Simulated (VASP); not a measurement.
# Si2Mo in VASP: single point with PBE

Aim: the single point of Si2Mo with PBE.

All numbers are computed with VASP 6.6.1; they aren't measurements. Logs are shortened: lines on timing, memory, paths and dates and some standing lists are left out, and cuts for length are marked.

## Step 1: The cell of the first run

The cell holds a slab with vacuum, 6 atoms: a = 3.217 Å, b = 3.217 Å, c = 23.326 Å, α = 90.00°, β = 90.00°, γ = 90.00°.

## Step 2: Single point, PBE

INCAR

```
ALGO     = Normal         # electronic algorithm
DIPOL    = 0.5 0.5 0.395
EDIFF    = 1E-6           # SCF threshold, eV
ENCUT    = 400            # plane-wave cutoff, eV
GGA      = PE             # functional
GGA_COMPAT= False        
IDIPOL   = 3            
ISIF     = 2              # what is computed and relaxed
ISMEAR   = 1              # smearing method
LASPH    = True           # aspherical terms in the spheres
LCHARG   = False          # write CHGCAR
LDIPOL   = True         
LREAL    = False          # projectors in reciprocal space
LWAVE    = False          # write WAVECAR
NBANDS   = 31             # bands
NELM     = 120            # most SCF steps
NELMDL   = -8           
PREC     = Accurate       # precision mode
SIGMA    = 0.1            # smearing width, eV
```

KPOINTS

```
k-points
0
Gamma
  10 10 1
```

POSCAR

```
Si2Mo
1.0
    3.2165956294      0.0000000000      0.0000000000
    0.0000000000      3.2165956294      0.0000000000
    0.0000000000      0.0000000000     23.3256473995
Si Mo
4 2
Direct
    0.0000000000      0.0000000000      0.2572275872
    0.0000000000      1.0000000000      0.3651076472
    0.5000000000      0.5000000000      0.4215422267
    0.5000000000      0.5000000000      0.5385628134
    0.5000000000      0.5000000000      0.3083916703
    0.0000000000      0.0000000000      0.4762780091
```

Potentials or basis: VASP PAW PBE potentials, release 64 (Si, Mo_sv).

Launch:

```console
$ cat potpaw_PBE.64/Si/POTCAR potpaw_PBE.64/Mo_sv/POTCAR > POTCAR
$ mpirun -np 1 vasp_std > vasp.out
```

OUTCAR:

```text
EDIFF = 1E-6
   ENCUT = 400
   GGA = PE
   ISIF = 2
   ISMEAR = 1
   LASPH = True
   LREAL = False
   NELM = 120
   NELMDL = -8
   PREC = Accurate

 ion  position               nearest neighbor table
   1  0.000  0.000  0.257-   2 2.52   5 2.57   5 2.57   5 2.57   5 2.57
   2  0.000  0.000  0.365-   1 2.52   6 2.59   3 2.63   3 2.63   3 2.63   3 2.63   5 2.63   5 2.63
                             5 2.63   5 2.63
   3  0.500  0.500  0.422-   6 2.61   6 2.61   6 2.61   6 2.61   2 2.63   2 2.63   2 2.63   2 2.63
                             5 2.64   4 2.73
   4  0.500  0.500  0.539-   6 2.70   6 2.70   6 2.70   6 2.70   3 2.73
   5  0.500  0.500  0.308-   1 2.57   1 2.57   1 2.57   1 2.57   2 2.63   2 2.63   2 2.63   2 2.63
                             3 2.64
   6  0.000  0.000  0.476-   2 2.59   3 2.61   3 2.61   3 2.61   3 2.61   4 2.70   4 2.70   4 2.70
                             4 2.70

  LATTYP: Found a simple tetragonal cell.
 ALAT       =     3.2165956294
 C/A-ratio  =     7.2516567474

  Lattice vectors:

 A1 = (   3.2165956294,   0.0000000000,   0.0000000000)
 A2 = (   0.0000000000,   3.2165956294,   0.0000000000)
 A3 = (   0.0000000000,   0.0000000000,  23.3256473995)

Analysis of symmetry for initial positions (statically):
=====================================================================
 Subroutine PRICEL returns:
 Original cell was already a primitive cell.

 Routine SETGRP: Setting up the symmetry group for a
 simple tetragonal supercell.

 Subroutine GETGRP returns: Found  8 space group operations
 (whereof  8 operations were pure point group operations)
 out of a pool of 16 trial point group operations.

The static configuration has the point symmetry C_4v.

Analysis of symmetry for dynamics (positions and initial velocities):
=====================================================================
 Subroutine PRICEL returns:
 Original cell was already a primitive cell.

 Routine SETGRP: Setting up the symmetry group for a
 simple tetragonal supercell.

 Subroutine GETGRP returns: Found  8 space group operations
 (whereof  8 operations were pure point group operations)
 out of a pool of 16 trial point group operations.

The dynamic configuration has the point symmetry C_4v.

 Subroutine INISYM returns: Found  8 space group operations
 (whereof  8 operations are pure point group operations),
 and found     1 'primitive' translations

----------------------------------------------------------------------------------------

                                     Primitive cell

  volume of cell :     241.3385

  direct lattice vectors                    reciprocal lattice vectors
     3.216595629  0.000000000  0.000000000     0.310887695  0.000000000  0.000000000
     0.000000000  3.216595629  0.000000000     0.000000000  0.310887695  0.000000000
     0.000000000  0.000000000 23.325647399     0.000000000  0.000000000  0.042871265

  length of vectors
     3.216595629  3.216595629 23.325647399     0.310887695  0.310887695  0.042871265

  position of ions in fractional coordinates (direct lattice)
     0.000000000  0.000000000  0.257227587
     0.000000000  0.000000000  0.365107647
     0.500000000  0.500000000  0.421542227
     0.500000000  0.500000000  0.538562813
     0.500000000  0.500000000  0.308391670
     0.000000000  0.000000000  0.476278009

  ion indices of the primitive-cell ions
   primitive index   ion index
                 1           1
                 2           2
                 3           3
                 4           4
                 5           5
                 6           6

----------------------------------------------------------------------------------------

 KPOINTS: k-points

Automatic generation of k-mesh.
 Grid dimensions read from file:
 generate k-points for:   10   10    1

 Generating k-lattice:

  Cartesian coordinates                     Fractional coordinates (reciprocal lattice)
     0.031088769  0.000000000  0.000000000     0.100000000  0.000000000  0.000000000
     0.000000000  0.031088769  0.000000000     0.000000000  0.100000000  0.000000000
     0.000000000  0.000000000  0.042871265     0.000000000  0.000000000  1.000000000

  Length of vectors
     0.031088769  0.031088769  0.042871265

  Shift w.r.t. Gamma in fractional coordinates (k-lattice)
     0.000000000  0.000000000  0.000000000

 Subroutine IBZKPT returns following result:
 ===========================================

 Found     21 irreducible k-points:

 Following reciprocal coordinates:
            Coordinates               Weight
  0.000000  0.000000  0.000000      1.000000
  0.100000  0.000000  0.000000      4.000000
  0.200000  0.000000  0.000000      4.000000
  0.300000  0.000000  0.000000      4.000000
  0.400000  0.000000  0.000000      4.000000
  0.500000  0.000000  0.000000      2.000000
[... 13 lines left out ...]
  0.500000  0.400000  0.000000      4.000000
  0.500000  0.500000  0.000000      1.000000
   k-points           NKPTS =     21   k-points in BZ     NKDIM =     21   number of bands    NBANDS=     31
   number of dos      NEDOS =    301   number of ions     NIONS =      6
   total plane-waves  NPLWV =  92160
   dimension x,y,z NGX =    24 NGY =   24 NGZ =  160
   dimension x,y,z NGXF=    48 NGYF=   48 NGZF=  320
   ions per type =               4   2
   NGX,Y,Z   is equivalent  to a cutoff of  12.40, 12.40, 11.40 a.u.
   NGXF,Y,Z  is equivalent  to a cutoff of  24.81, 24.81, 22.81 a.u.
 SYSTEM =  unknown system
   PREC   = accura    normal or accurate (medium, high low for compatibility)
   ISTART =      0    job   : 0-new  1-cont  2-samecut
   ICHARG =      2    charge: 1-file 2-atom 10-const
   ISPIN  =      1    spin polarized calculation?
   LNONCOLLINEAR =      F non collinear calculations
   LSORBIT =      F    spin-orbit coupling
   LASPH  =      T    aspherical Exc in radial PAW
   ENCUT  =  400.0 eV  29.40 Ry    5.42 a.u.   5.25  5.25 38.04*2*pi/ulx,y,z
   NELM   =    120;   NELMIN=  2; NELMDL= -8     # of ELM steps
   EDIFF  = 0.1E-05   stopping-criterion for ELM
   LREAL  =      F    real-space projection
[... 7 lines left out ...]
   TEBEG  =    0.0;   TEEND  =   0.0 temperature during run
   PSTRESS=    0.0 pullay stress
   NELECT =      44.0000    total number of electrons
   NUPDOWN=      -1.0000    fix difference up-down
   EMIN   =  10.00;   EMAX   =-10.00  energy-range for DOS
   EFERMI =   0.00;   METHOD = LEGACY
   ISMEAR =     1;   SIGMA  =   0.10  broadening in eV -4-tet -1-fermi 0-gaus
   EFERMI_NEDOS =   21; number of points for ismear=-14 and -15
   IALGO  =     38    algorithm
   IMIX   =      4    mixing-type and parameters
     AMIX     =   0.40;   BMIX     =  1.00
     AMIX_MAG =   1.60;   BMIX_MAG =  1.00
  volume/ion in A,a.u.               =      40.22       271.44
  Fermi-wavevector in a.u.,A,eV,Ry     =   0.928290  1.754213 11.724435  0.861722
  Thomas-Fermi vector in A             =   2.054450
   LORBIT       =      0    0 simple, 1 ext, 2 COOP (PROOUT), +10 PAW based schemes
   GGA     = PE    functional components
   LHFCALC =     F    Hartree Fock is set to
   AEXX    =    0.0000 exact exchange contribution
   IVDW    =     0    specifies the selected vdW correction
   LEPSILON=     F    determine dielectric tensor
   LRPA    =     F    only Hartree local field effects (RPA)
 non-spin polarized calculation
 Methfessel and Paxton  Order N= 1 SIGMA  =   0.10
  energy-cutoff  :      400.00
  volume of cell :      241.34
 maximum number of plane-waves:      4448
 NGX is ok and might be reduce to    24
   NGX = 11   NGY = 11   NGZ = 77

 dipolmoment           0.000000      0.000000     -0.000955 electrons x Angstroem

 number of electron      44.0000008 magnetization

 dipolmoment           0.000000      0.000000      0.014213 electrons x Angstroem

 Free energy of the ion-electron system (eV)
  ---------------------------------------------------
  ext. energy  EPLUGINS =         0.00000000
  ---------------------------------------------------
  free energy    TOTEN  =       -43.43295007 eV

  energy without entropy =      -43.43591173  energy(sigma->0) =      -43.43393729

 E-fermi :   1.0444     XC(G=0):  -5.1087

 val. band max:        0.9909357113   @ k =   0.5000   0.0000   0.0000
 cond. band min:       1.0533633657   @ k =   0.5000   0.0000   0.0000
 fundamental gap:      0.0624276544
 Fermi energy:         1.0443916708

 k-point     1 :       0.0000    0.0000    0.0000
  band No.  band energies     occupation
      1     -59.4919      2.00000
      2     -59.4480      2.00000
      3     -33.6240      2.00000
      4     -33.6124      2.00000
      5     -33.5843      2.00000
      6     -33.5843      2.00000
[... 23 lines left out ...]
     30       5.2916      0.00000
     31       5.4161      0.00000

 k-point     2 :       0.1000    0.0000    0.0000
  band No.  band energies     occupation
      1     -59.4903      2.00000
      2     -59.4464      2.00000
      3     -33.6210      2.00000
      4     -33.6101      2.00000
      5     -33.6078      2.00000
      6     -33.5820      2.00000
[... 23 lines left out ...]
     30       5.3347      0.00000
     31       5.4990      0.00000

 k-point     3 :       0.2000    0.0000    0.0000
  band No.  band energies     occupation
      1     -59.4860      2.00000
      2     -59.4423      2.00000
      3     -33.6701      2.00000
      4     -33.6129      2.00000
      5     -33.6034      2.00000
      6     -33.5758      2.00000
[... 601 lines left out ...]
     30       5.5277      0.00000
     31       5.7016      0.00000

 k-point    21 :       0.5000    0.5000    0.0000
  band No.  band energies     occupation
      1     -59.4580      2.00000
      2     -59.4153      2.00000
      3     -33.7911      2.00000
      4     -33.7911      2.00000
      5     -33.6820      2.00000
      6     -33.6820      2.00000
[... 23 lines left out ...]
     30       5.2433      0.00000
     31       5.4000      0.00000

------------------------ aborting loop because EDIFF is reached ----------------------------------------

 vacuum level on the upper side and lower side of the slab       (xc-potential included)        -0.074        -0.307

  FORCE on cell =-STRESS in cart. coord.  units (eV):
  Direction    XX          YY          ZZ          XY          YZ          ZX
  --------------------------------------------------------------------------------------
  -------------------------------------------------------------------------------------
  Total       -1.5088176     -1.5088176     -3.7876855      0.0000000     -0.0000000      0.0000000
  in kB      -10.0166079    -10.0166079    -25.1453597      0.0000000     -0.0000000      0.0000000
  external PRESSURE =     -15.0595251 kB  Pullay stress =       0.0000000 kB

 VOLUME and BASIS-vectors are now :
 -----------------------------------------------------------------------------
  energy-cutoff  :      400.00
  volume of cell :      241.34
      direct lattice vectors                 reciprocal lattice vectors
     3.216595629  0.000000000  0.000000000     0.310887695  0.000000000  0.000000000
     0.000000000  3.216595629  0.000000000     0.000000000  0.310887695  0.000000000
     0.000000000  0.000000000 23.325647399     0.000000000  0.000000000  0.042871265

 POSITION                                       TOTAL-FORCE (eV/Angst)
 -----------------------------------------------------------------------------------
      0.00000      0.00000      6.00000        -0.000000      0.000000     -0.003821
      0.00000      0.00000      8.51637        -0.000000      0.000000      0.164671
      1.60830      1.60830      9.83275        -0.000000     -0.000000      0.394104
      1.60830      1.60830     12.56233        -0.000000      0.000000     -1.185280
      1.60830      1.60830      7.19344        -0.000000      0.000000      0.239692
      0.00000      0.00000     11.10949         0.000000      0.000000      0.390633
 -----------------------------------------------------------------------------------
    total drift:                                0.000000     -0.000000     -0.000226

  FREE ENERGIE OF THE ION-ELECTRON SYSTEM (eV)
  ---------------------------------------------------
  free  energy   TOTEN  =       -43.4329500666 eV

  energy  without entropy=      -43.4359117274  energy(sigma->0) =      -43.43393729

 vacuum level on the upper side and lower side of the slab         5.566         5.330
```

Wall time 4.4 min (1 thread of Intel Xeon 8481C, shared host); peak memory 0.33 GiB.

Results:

- Free energy: -43.4330 eV
- Largest force: 1.185 eV/Å
- Band gap on the k mesh: zero (bands 22 and 23 overlap by 0.57 eV)

Forces in eV/Å, atoms in the order of the input:
```
Si   0.000  0.000 -0.004
Si   0.000  0.000  0.165
Si   0.000  0.000  0.394
Si   0.000  0.000 -1.185
Mo   0.000  0.000  0.240
Mo   0.000  0.000  0.391
```

The gap in the log of VASP goes by the Fermi energy; the results here count the filled bands.